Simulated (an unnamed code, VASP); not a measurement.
# ScAl3: VASP beside the unnamed code

```
Sc Al
1.0
     3.98987    0.00000    0.00000
     0.00000    4.15272    0.00000
     0.00000    0.00000    4.07130
Sc Al
1 3
Direct
  0.00000 0.00000 0.00000
  0.50000 0.00000 0.50000
  0.00000 0.50000 0.50000
  0.50000 0.50000 0.00000
```

Change from the starting cell: strain -0.0200 x Voigt [1, -1, 0, 0, 0, 0], atoms carried along.

Alike in both runs: task single point; functional PBEsol; k mesh 12 × 12 × 12; occupations gaussian, width 0.15 eV; no spin polarisation.

```csv
,VASP,unnamed code
version,VASP 6.6.1,unnamed code
potentials or method,"VASP PAW PBE potentials, release 64 (Sc_sv, Al)","scalar-relativistic, plane waves, PAW"
plane-wave cutoff (eV),520,420
valence electrons in the cell,20,20
```

|  | VASP | unnamed code | unnamed code less VASP |
| --- | --- | --- | --- |
| gap on the k mesh at the Fermi level (eV) | none | none | - |
| pressure (GPa) | 0.3 | 0.2 | -0.12 |
| traceless stress, the component that is largest in VASP (GPa) | -3.01 | -3.00 | +0.008 |

VASP's potentials were made for PBE, not for PBEsol. A gap of «none» marks a metal or a gap that the smearing closes.

Run times:

- unnamed code: 14 s of wall time on 1 thread of an Arm Neoverse V2, started by `dft run input.yaml --threads 1 --pin off --max-ram 2560MiB --backend cpu --events-out ev --progress --plain --runs-dir out`.

Each run was timed once on a shared host, so it is rough. A time includes anything else that the run computed. The unnamed code was a development build. These times show the scale of the cost.
